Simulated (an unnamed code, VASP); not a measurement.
**Al7Co8 in VASP and in the unnamed code**

File INCAR:

```
SYSTEM = Al7Co8
PREC = Accurate
ENCUT = 600
EDIFF = 1E-7
ISMEAR = 0
SIGMA = 0.1
LREAL = .FALSE.
LASPH = .TRUE.
NELM = 120
ALGO = Normal
ISIF = 3
LWAVE = .FALSE.
LCHARG = .FALSE.
GGA = PE
IBRION = 2
NSW = 45
EDIFFG = -0.04
ISYM = 0
GGA_COMPAT = .FALSE.
NELMIN = 4
```

File KPOINTS:

```
regular mesh
0
G
  5 4 4
  0 0 0
```

Contents of POSCAR:

```
Al7Co8
1.0
   -0.0003652104      0.0006620054     -5.6631252436
    5.6409063323      0.0073228699     -2.8311974114
   -0.0071744723     -5.6406837974     -2.8309006163
Al Co
7 8
Direct
    0.5005031190      0.4987591116      0.4998143798
    0.9980287235      0.5022429381      0.4992325634
    0.2493272940      0.5005074106      0.9994698096
    0.7492750673      0.5005297108      0.9994640992
    0.7491130921      0.0005112192      0.4994990861
    0.5005210663      0.0007822407      0.9977425615
    0.9980598552      0.0001962034      0.0012273798
    0.4925534737      0.2473721542      0.2535901290
    0.0061822044      0.2461334461      0.2528593624
    0.2466343711      0.2459744238      0.7450290066
    0.7605712233      0.2459523054      0.7449476105
    0.2516687586      0.7551848406      0.2542179483
    0.7381744602      0.7548288515      0.2538357985
    0.4923842440      0.7547720288      0.7462658656
    0.0061015178      0.7538251782      0.7451890344
```

Input for the unnamed code:

```yaml
crystal:
  lattice:
    - [-0.0003652104, 0.0006620054, -5.6631252436]
    - [5.6409063323, 0.0073228699, -2.8311974114]
    - [-0.0071744723, -5.6406837974, -2.8309006163]
  atoms:
    - { symbol: Al, position: [0.500503119, 0.4987591116, 0.4998143798] }
    - { symbol: Al, position: [0.9980287235, 0.5022429381, 0.4992325634] }
    - { symbol: Al, position: [0.249327294, 0.5005074106, 0.9994698096] }
    - { symbol: Al, position: [0.7492750673, 0.5005297108, 0.9994640992] }
    - { symbol: Al, position: [0.7491130921, 0.0005112192, 0.4994990861] }
    - { symbol: Al, position: [0.5005210663, 0.0007822407, 0.9977425615] }
    - { symbol: Al, position: [0.9980598552, 0.0001962034, 0.0012273798] }
    - { symbol: Co, position: [0.4925534737, 0.2473721542, 0.253590129] }
    - { symbol: Co, position: [0.0061822044, 0.2461334461, 0.2528593624] }
    - { symbol: Co, position: [0.2466343711, 0.2459744238, 0.7450290066] }
    - { symbol: Co, position: [0.7605712233, 0.2459523054, 0.7449476105] }
    - { symbol: Co, position: [0.2516687586, 0.7551848406, 0.2542179483] }
    - { symbol: Co, position: [0.7381744602, 0.7548288515, 0.2538357985] }
    - { symbol: Co, position: [0.492384244, 0.7547720288, 0.7462658656] }
    - { symbol: Co, position: [0.0061015178, 0.7538251782, 0.7451890344] }
  symmetry: { detect: false }
basis:
  ecutwfc: 420
kpoints:
  mp_grid: { grid: [5, 4, 4] }
hamiltonian:
  xc: pbe
scf:
  occupations: { method: gaussian, width: 0.1 }
  lower_state_search: "off"
output:
  forces: true
  stress: true
  eigenvalues: true
relax:
  adjacent_minimum: "off"
  f_tol: 0.04
  max_steps: 25
  cell: { stress_tol: 0.3 }
```

Alike in both runs: task relaxation of cell and atoms; functional PBE; k mesh 5 × 4 × 4; occupations gaussian, width 0.1 eV; no spin polarisation.

|  | VASP | unnamed code |
| --- | --- | --- |
| version | VASP 6.6.1 | unnamed code |
| potentials or method | VASP PAW PBE potentials, release 64 (Al, Co) | scalar-relativistic, plane waves, PAW |
| plane-wave cutoff (eV) | 600 | 420 |
| valence electrons in the cell | 93 | 157 |

|  | VASP | unnamed code | unnamed code less VASP |
| --- | --- | --- | --- |
| gap on the k mesh at the Fermi level, each at its own relaxed structure (eV) | none | none | - |
| relaxed volume (Å³/atom) | 11.98 | 12.01 | +0.027 |
| relaxed length of the cell vector where the two differ most in proportion (Å) | 6.306 | 6.311 | +0.0051 |

A gap of «none» marks a metal or a gap that the smearing closes. VASP's potentials hold 93 valence electrons a cell and the unnamed code's 157, so a difference there can come from the potentials and not from the codes.

Cost of the runs:

- unnamed code: 61 s of wall time on 4 threads of an Intel Xeon Platinum 8488C (Sapphire Rapids), started by `dft run input.yaml --threads 4 --pin off --max-ram 9216MiB --backend cpu --events-out ev --progress --plain --runs-dir out`.

Each run was timed once on a host shared with other jobs, which can slow it. The unnamed code's time covers its whole relaxation, of 3 steps. The unnamed code was a development build. These times show the scale of the cost.
